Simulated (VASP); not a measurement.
Input of a VASP 6.6.1 run:

File INCAR:

```
SYSTEM = Co
PREC = Accurate
ENCUT = 690
EDIFF = 1E-6
ISMEAR = 0
SIGMA = 0.15
LREAL = .FALSE.
LASPH = .TRUE.
NELM = 200
ALGO = Normal
ISIF = 2
LWAVE = .FALSE.
LCHARG = .FALSE.
ISPIN = 2
MAGMOM = 2.2 2.2
LORBIT = 11
NUPDOWN = 4.4
LMAXMIX = 4
GGA = PE
NBANDS = 28
GGA_COMPAT = .FALSE.
```

Contents of KPOINTS:

```
Automatic mesh
0
G
  24 24 12
  0 0 0
```

Contents of POSCAR:

```
Co
1.0
    2.5607048027      0.0000000000      0.0000000000
   -1.2803524014      2.2176354108      0.0000000000
    0.0000000000      0.0000000000      4.1414337872
Co
2
Direct
    0.6666666667      0.3333333333      0.2500000000
    0.3333333333      0.6666666667      0.7500000000
```

Potentials or basis: VASP PAW PBE potentials, release 64 (Co_sv).

Run with:

```sh
$ cat potpaw_PBE.64/Co_sv/POTCAR > POTCAR
$ mpirun -np 1 vasp_std > vasp.out
```

Task: Estimate the pressure.

Result: -5.3 GPa.

Stress tensor (GPa, compression positive):
```
-6.61  0.00  0.00
 0.00 -6.61  0.00
 0.00  0.00 -2.59
```

Caveat: the cell stands under tension; the total moment is fixed, so each spin has its own Fermi level and the state may be an excited one.

Timing: the PBE single point behind this (2 atoms in its input) needed 6.7 min on one MPI rank of Intel Xeon 6975P-C (Granite Rapids). The host was shared with other jobs.
